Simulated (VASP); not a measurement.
# NaCl (Fm-3m) in VASP: notebook

The runs below take NaCl through vibrations by perturbation theory, with LDA.

Everything below comes from runs of VASP 6.6.1. Logs are shortened: lines on timing, memory, paths and dates and some standing lists are left out, and cuts for length are marked.

### Step 1. The cell of the first run

The structure is cubic, space group Fm-3m (No. 225). The conventional cell has a = 5.492 Å, b = 5.492 Å, c = 5.492 Å, α = 90.00°, β = 90.00°, γ = 90.00°. Na (site symmetry m-3m) has 6 Cl at 2.75 Å within 3.6 Å. Within 3.6 Å of Cl (site symmetry m-3m) lie 6 Na at 2.75 Å.

### Step 2. Vibrations by perturbation theory, LDA

The input, INCAR:

```
PREC = Accurate
ENCUT = 500
EDIFF = 1E-8
ISMEAR = 0
SIGMA = 0.01
LREAL = F
LASPH = T
NELM = 120
ALGO = Normal
ISIF = 2
LWAVE = F
LCHARG = F
IBRION = 8
NSW = 1
GGA_COMPAT = F
```

The input, KPOINTS:

```
Automatic mesh
0
Gamma
  8 8 8
```

The input, POSCAR:

```
NaCl
1.0
    0.0000000000      2.7457868334      2.7457868334
    2.7457868334      0.0000000000      2.7457868334
    2.7457868334      2.7457868334      0.0000000000
Na Cl
1 1
Direct
    0.0000000000      0.0000000000      0.0000000000
    0.5000000000      0.5000000000      0.5000000000
```

Potentials or basis: VASP PAW LDA potentials, release 64 (Na_pv, Cl).

Run with:

```console
$ cat potpaw_LDA.64/Na_pv/POTCAR potpaw_LDA.64/Cl/POTCAR > POTCAR
$ mpirun -np 1 vasp_std > vasp.out
```

OUTCAR:

```text
PREC = Accurate
   ENCUT = 500
   EDIFF = 1E-8
   ISMEAR = 0
   LREAL = F
   LASPH = T
   NELM = 120
   ISIF = 2
   IBRION = 8
   NSW = 1

 ion  position               nearest neighbor table
   1  0.000  0.000  0.000-
   2  0.500  0.500  0.500-

  LATTYP: Found a face centered cubic cell.
 ALAT       =     5.4915736668

  Lattice vectors:

 A1 = (   0.0000000000,   2.7457868334,   2.7457868334)
 A2 = (   2.7457868334,   0.0000000000,   2.7457868334)
 A3 = (   2.7457868334,   2.7457868334,   0.0000000000)

Analysis of symmetry for initial positions (statically):
=====================================================================
 Subroutine PRICEL returns:
 Original cell was already a primitive cell.

 Routine SETGRP: Setting up the symmetry group for a
 face centered cubic supercell.

 Subroutine GETGRP returns: Found 48 space group operations
 (whereof 48 operations were pure point group operations)
 out of a pool of 48 trial point group operations.

The static configuration has the point symmetry O_h .

Analysis of symmetry for dynamics (positions and initial velocities):
=====================================================================
 Subroutine PRICEL returns:
 Original cell was already a primitive cell.

 Routine SETGRP: Setting up the symmetry group for a
 face centered cubic supercell.

 Subroutine GETGRP returns: Found 48 space group operations
 (whereof 48 operations were pure point group operations)
 out of a pool of 48 trial point group operations.

The dynamic configuration has the point symmetry O_h .

 Subroutine INISYM returns: Found 48 space group operations
 (whereof 48 operations are pure point group operations),
 and found     1 'primitive' translations

----------------------------------------------------------------------------------------

                                     Primitive cell
[... 493 lines left out ...]
  in kB       -5.0435055     -5.0435055     -5.0435055      0.0000000      0.0000000      0.0000000
  external PRESSURE =      -5.0435055 kB  Pullay stress =       0.0000000 kB

 VOLUME and BASIS-vectors are now :
 -----------------------------------------------------------------------------
  energy-cutoff  :      500.00
  volume of cell :       41.40
      direct lattice vectors                 reciprocal lattice vectors
     0.000000000  2.745786833  2.745786833    -0.182097166  0.182097166  0.182097166
     2.745786833  0.000000000  2.745786833     0.182097166 -0.182097166  0.182097166
     2.745786833  2.745786833  0.000000000     0.182097166  0.182097166 -0.182097166

 POSITION                                       TOTAL-FORCE (eV/Angst)
 -----------------------------------------------------------------------------------
      0.00000      0.00000      0.00000         0.000000     -0.000000      0.000000
      2.74579      2.74579      2.74579        -0.000000      0.000000     -0.000000
 -----------------------------------------------------------------------------------
    total drift:                                0.000000      0.000000      0.000000

  FREE ENERGIE OF THE ION-ELECTRON SYSTEM (eV)
  ---------------------------------------------------
  free  energy   TOTEN  =        -7.3883011947 eV

  energy  without entropy=       -7.3883011947  energy(sigma->0) =       -7.38830119

[... ionic steps 2 to 3 ...]

--------------------------------------- Ionic step        4  -------------------------------------------

------------------------ aborting loop because EDIFF is reached ----------------------------------------

[... ionic steps 5 to 6 ...]

--------------------------------------- Ionic step        7  -------------------------------------------

 Free energy of the ion-electron system (eV)
  ---------------------------------------------------
  ---------------------------------------------------
  free energy    TOTEN  =        -0.18934828 eV

  energy without entropy =       -0.18934828

------------------------ aborting loop because EDIFF is reached ----------------------------------------

 INTERNAL STRAIN TENSOR  FOR ION    2  DIRECTION 1   (eV/Angst):
 -----------------------------------------------------------------------------
     0.00638 -0.00000  0.00000
     0.00000  0.00230  0.00000
    -0.00000  0.00000  0.00230

 INTERNAL STRAIN TENSOR FOR ION    2 for displacements in x,y,z  (eV/Angst):
          X           Y           Z          XY          YZ          ZX
  --------------------------------------------------------------------------------
  x     0.00000     0.00000     0.00000     0.00000     0.00000     0.00000
  y     0.00000     0.00000     0.00000     0.00000     0.00000     0.00000
  z     0.00000     0.00000     0.00000     0.00000     0.00000     0.00000

 SECOND DERIVATIVES (NOT SYMMETRIZED)
 ------------------------------------
               1X          1Y          1Z          2X          2Y          2Z
  1X    -1.735557    0.000000    0.000000    1.735557    0.000000    0.000000
  1Y     0.000000   -1.735557    0.000000    0.000000    1.735557    0.000000
  1Z     0.000000    0.000000   -1.735557    0.000000    0.000000    1.735557
  2X     1.710740    0.000000    0.000000   -1.710740    0.000000    0.000000
  2Y     0.000000    1.710740    0.000000    0.000000   -1.710740    0.000000
  2Z     0.000000    0.000000    1.710740    0.000000    0.000000   -1.710740

 Eigenvectors and eigenvalues of the dynamical matrix
 ----------------------------------------------------

   1 f  =    5.499436 THz    34.553979 2PiTHz  183.441456 cm-1    22.743832 meV
             X         Y         Z           dx          dy          dz
      0.000000  0.000000  0.000000    -0.781060    0.000000    0.000000
      2.745787  2.745787  2.745787     0.624457    0.000000    0.000000
[... 21 lines left out ...]
   6 f/i=    0.019315 THz     0.121361 2PiTHz    0.644286 cm-1     0.079881 meV
             X         Y         Z           dx          dy          dz
      0.000000  0.000000  0.000000     0.000000   -0.436572   -0.446487
      2.745787  2.745787  2.745787     0.000000   -0.546057   -0.558458

--------------------------------------------------------------------------------------------------------

 ELASTIC MODULI CONTR FROM IONIC RELAXATION (kBar)
 Direction    XX          YY          ZZ          XY          YZ          ZX
 --------------------------------------------------------------------------------
 XX           0.0000      0.0000      0.0000      0.0000      0.0000      0.0000
 YY           0.0000      0.0000      0.0000      0.0000      0.0000      0.0000
 ZZ           0.0000      0.0000      0.0000      0.0000      0.0000      0.0000
 XY           0.0000      0.0000      0.0000      0.0000      0.0000      0.0000
 YZ           0.0000      0.0000      0.0000      0.0000      0.0000      0.0000
 ZX           0.0000      0.0000      0.0000      0.0000      0.0000      0.0000
 --------------------------------------------------------------------------------
```

OSZICAR:

```text
N       E                     dE             d eps       ncg     rms          rms(c)
DAV:   1     0.942101614596E+02    0.94210E+02   -0.73398E+03   644   0.126E+03
DAV:   2    -0.115028215759E+00   -0.94325E+02   -0.88465E+02   735   0.272E+02
DAV:   3    -0.743858126793E+01   -0.73236E+01   -0.72856E+01   761   0.777E+01
DAV:   4    -0.757377424052E+01   -0.13519E+00   -0.13509E+00   749   0.119E+01
[... 40 lines left out ...]
RMM:  10    -0.189348000669E+00   -0.41964E-06   -0.10220E-07  2393   0.156E-04    0.239E-05
RMM:  11    -0.189348195373E+00   -0.19470E-06    0.16294E-07  2486   0.539E-05    0.641E-06
RMM:  12    -0.189348252267E+00   -0.56894E-07    0.19581E-07  2295   0.203E-05    0.169E-06
RMM:  13    -0.189348281163E+00   -0.28895E-07    0.69786E-08  1990   0.997E-06    0.126E-06
RMM:  14    -0.189348276632E+00    0.45308E-08    0.42125E-08  1719   0.547E-06    0.696E-07
 Linear response finished
```

It took 77 s on 1 thread of Intel Xeon (Emerald Rapids), shared host; peak memory 0.19 GiB.

Results:

```
Highest phonon frequency at Γ, LO-TO splitting left out : 183 cm⁻¹
```

Phonon frequencies in cm⁻¹ (negative: imaginary):
| q point | frequencies |
| --- | --- |
| (0.000, 0.000, 0.000) | -1 -1 -1 183 183 183 |

### Step 3. Vibrations by perturbation theory, LDA

This run uses another cell than the first one, of 20.09 Å³/atom.

The input, INCAR:

```
PREC = Accurate ; ENCUT = 500
EDIFF = 1E-8 ; ISMEAR = 0
SIGMA = 0.05 ; LREAL = F
LASPH = T ; NELM = 120
ALGO = Normal ; ISIF = 2
LWAVE = F ; LCHARG = F
GGA = CA ; NBANDS = 14
IBRION = 8 ; NSW = 1
GGA_COMPAT = F
```

The input, KPOINTS:

```
regular mesh
0
Gamma
  8 8 8
```

The input, POSCAR:

```
NaCl
1.0
    0.0000000000      2.7184637588      2.7184637588
    2.7184637588      0.0000000000      2.7184637588
    2.7184637588      2.7184637588      0.0000000000
Na Cl
1 1
Direct
    0.0000000000      0.0000000000      0.0000000000
    0.5000000000      0.5000000000      0.5000000000
```

Potentials or basis: VASP PAW LDA potentials, release 64 (Na_pv, Cl).

Run with:

```console
$ cat potpaw_LDA.64/Na_pv/POTCAR potpaw_LDA.64/Cl/POTCAR > POTCAR
$ mpirun -np 1 vasp_std > vasp.out
```

OUTCAR:

```text
PREC = Accurate
   ENCUT = 500
   EDIFF = 1E-8
   ISMEAR = 0
   LREAL = F
   LASPH = T
   NELM = 120
   ISIF = 2
   GGA = CA
   IBRION = 8
   NSW = 1

 ion  position               nearest neighbor table
   1  0.000  0.000  0.000-   2 2.72   2 2.72   2 2.72   2 2.72   2 2.72   2 2.72
   2  0.500  0.500  0.500-   1 2.72   1 2.72   1 2.72   1 2.72   1 2.72   1 2.72

  LATTYP: Found a face centered cubic cell.
 ALAT       =     5.4369275176

  Lattice vectors:

 A1 = (   0.0000000000,   2.7184637588,   2.7184637588)
[... 663 lines left out ...]
  1X    -1.967167    0.000000    0.000000    1.967167    0.000000    0.000000
  1Y     0.000000   -1.967167    0.000000    0.000000    1.967167    0.000000
  1Z     0.000000    0.000000   -1.967167    0.000000    0.000000    1.967167
  2X     1.991517    0.000000    0.000000   -1.991517    0.000000    0.000000
  2Y     0.000000    1.991517    0.000000    0.000000   -1.991517    0.000000
  2Z     0.000000    0.000000    1.991517    0.000000    0.000000   -1.991517

 Eigenvectors and eigenvalues of the dynamical matrix
 ----------------------------------------------------

   1 f  =    5.885704 THz    36.980967 2PiTHz  196.325943 cm-1    24.341304 meV
             X         Y         Z           dx          dy          dz
      0.000000  0.000000  0.000000     0.000000    0.776971    0.000000
      2.718464  2.718464  2.718464     0.000000   -0.629536    0.000000
[... 21 lines left out ...]
   6 f/i=    0.017708 THz     0.111265 2PiTHz    0.590687 cm-1     0.073236 meV
             X         Y         Z           dx          dy          dz
      0.000000  0.000000  0.000000     0.000000    0.000000   -0.629536
      2.718464  2.718464  2.718464     0.000000    0.000000   -0.776971

--------------------------------------------------------------------------------------------------------

 ELASTIC MODULI CONTR FROM IONIC RELAXATION (kBar)
 Direction    XX          YY          ZZ          XY          YZ          ZX
 --------------------------------------------------------------------------------
 XX           0.0000      0.0000      0.0000      0.0000      0.0000      0.0000
 YY           0.0000      0.0000      0.0000      0.0000      0.0000      0.0000
 ZZ           0.0000      0.0000      0.0000      0.0000      0.0000      0.0000
 XY           0.0000      0.0000      0.0000      0.0000      0.0000      0.0000
 YZ           0.0000      0.0000      0.0000      0.0000      0.0000      0.0000
 ZX           0.0000      0.0000      0.0000      0.0000      0.0000      0.0000
 --------------------------------------------------------------------------------
```

stdout:

```text
POSCAR found type information on POSCAR NaCl
 POSCAR found :  2 types and       2 ions
 scaLAPACK will be used
 LDA part: xc-table for (Slater(with rela. corr.)+CA(PZ))
 , standard interpolation
 POSCAR, INCAR and KPOINTS ok, starting setup
 FFT: planning ... GRIDC
 FFT: planning ... GRID_SOFT
 FFT: planning ... GRID
 WAVECAR not read
 entering main loop
 Linear response reoptimize wavefunctions to high precision
 Linear response DOF=           2
 Linear response progress:
 first order change of Fermi-energy  -0.90338E-03
 force on displaced ion       1 direction 1 :  -1.967   0.000   0.000
 Linear response progress:
 first order change of Fermi-energy   0.64425E-03
 force on displaced ion       2 direction 1 :  -1.992   0.000   0.000
 Linear response finished
```

It took 1.8 min on 1 thread of Intel Xeon 8481C, shared host; peak memory 0.2 GiB.

What came out:

* Highest phonon frequency at Γ, LO-TO splitting left out: 196 cm⁻¹

Phonon frequencies in cm⁻¹ (negative: imaginary):
```tsv
q point	frequencies
(0.000, 0.000, 0.000)	-1 -1 -1 196 196 196
```
